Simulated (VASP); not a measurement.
# Li2S: single point with PBE

Li2S:

```
CELL_PARAMETERS angstrom
0.00069 2.84324 2.87966
2.83361 -0.03259 2.91295
2.81130 2.85421 -0.01028
ATOMIC_POSITIONS crystal
Li 0.21447 0.27404 0.25690
Li 0.73452 0.74682 0.79112
S 0.02207 0.01216 0.00149
```

```json
{
  "Program": "VASP 6.6.1",
  "Task": "single point",
  "Functional": "PBE",
  "Potentials or basis": "VASP PAW PBE potentials, release 64 (Li_sv, S)",
  "Cutoff": "750 eV",
  "k mesh": "4 × 4 × 4",
  "Occupations": "gaussian, width 0.01 eV",
  "Spin": "no spin polarisation"
}
```

```
Pressure               : 0.1 GPa
Largest force          : 0.597 eV/Å
Band gap on the k mesh : 3.20 eV, indirect (least direct gap 4.06 eV)
```

Forces on the atoms (eV/Å):
```
Li   0.063  0.376  0.209
Li  -0.162 -0.058  0.286
S    0.099 -0.318 -0.495
```

Stress tensor (GPa, compression positive):
```
 1.07  0.12 -0.08
 0.12  0.33  1.07
-0.08  1.07 -0.96
```

Levels at points of the mesh, in eV from the valence-band top:
```csv
k point,band 2,band 3,band 4,band 5,band 6,band 7,band 8,band 9,band 10,band 11
"(0.00, 0.00, 0.00)",-44.28,-11.09,-0.25,-0.15,0.00,4.06,6.01,6.21,6.34,10.67
"(0.50, 0.00, 0.00)",-44.29,-10.66,-2.92,-0.77,-0.52,5.87,6.15,6.66,8.15,12.59
"(0.00, 0.50, 0.00)",-44.29,-10.71,-2.94,-0.67,-0.43,5.82,6.53,6.82,8.23,12.03
"(0.50, 0.50, 0.00)",-44.29,-10.57,-2.30,-1.48,-1.40,3.36,6.95,10.75,11.05,11.41
"(0.00, 0.00, 0.50)",-44.29,-10.66,-2.91,-0.73,-0.56,5.90,6.27,6.48,8.13,12.46
"(0.50, 0.00, 0.50)",-44.29,-10.56,-2.25,-1.61,-1.35,3.28,6.83,10.66,11.27,11.41
"(0.00, 0.50, 0.50)",-44.29,-10.54,-2.19,-1.59,-1.49,3.20,6.71,10.76,11.19,11.50
"(0.50, 0.50, 0.50)",-44.29,-10.68,-2.94,-0.72,-0.50,5.79,6.41,6.74,8.24,12.19
```

It took 70 s on 1 thread of Intel Xeon 8259CL, on a shared host, peak memory 0.21 GiB.

Caveat: the k points lie up to 0.48 Å⁻¹ apart. A hybrid or GW would open this gap; PBE tends to underestimate it.
